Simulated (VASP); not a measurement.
A run of VASP 6.6.1 is set up as follows.

File INCAR:

```
SYSTEM = FeO
ALGO     = Normal         ! electronic algorithm
EDIFF    = 1E-6           ! SCF threshold, eV
ENCUT    = 520            ! plane-wave cutoff, eV
GGA      = PS             ! functional
ISIF     = 2              ! what is computed and relaxed
ISMEAR   = -1             ! smearing method
ISPIN    = 2              ! spin polarisation
LASPH    = .True.         ! aspherical terms in the spheres
LCHARG   = .False.        ! write CHGCAR
LMAXMIX  = 4              ! l up to which the mixer works
LORBIT   = 11             ! projections on sites
LREAL    = .False.        ! projectors in reciprocal space
LWAVE    = .False.        ! write WAVECAR
MAGMOM   = 4.5 4.5 0 0    ! initial moments
NBANDS   = 26             ! bands
NELM     = 150            ! most SCF steps
PREC     = Accurate       ! precision mode
SIGMA    = 0.05           ! smearing width, eV
```

The input KPOINTS:

```
k-points
0
Gamma
  9 9 5
  0 0 0
```

File POSCAR:

```
FeO
1.0
    3.0458920022      0.0000000000      0.0000000000
    0.0000000000      3.0458920022      0.0000000000
    0.0000000000      0.0000000000      5.4642115070
Fe O
2 2
Direct
    0.5000000000      0.0000000000      0.5000000000
    0.0000000000      0.5000000000      0.0000000000
    0.5000000000      0.5000000000      0.2500000000
    0.5000000000      0.5000000000      0.7500000000
```

Potentials or basis: VASP PAW PBE potentials, release 64 (Fe, O).

Run with:

```console
$ cat potpaw_PBE.64/Fe/POTCAR potpaw_PBE.64/O/POTCAR > POTCAR
$ mpirun -np 1 vasp_std > vasp.out
```

(1) Predict the pressure.

(2) Predict the net moment.

(3) What does it give for the site moments?

Answers

(1) -15.9 GPa.

(2) 7.38 μB per cell.

(3) Fe +3.42; O +0.20 μB.

Caveat: the cell stands under tension; the PAW data sets were made with another functional, which shifts forces and pressure a little; the run started ferromagnetic, and an antiferromagnetic order may lie lower in energy.

A run of the PBEsol single point behind this (4 atoms in its input) took 50 s of wall time on one MPI rank of Intel Xeon 6975P-C (Granite Rapids). The host was shared with other jobs.
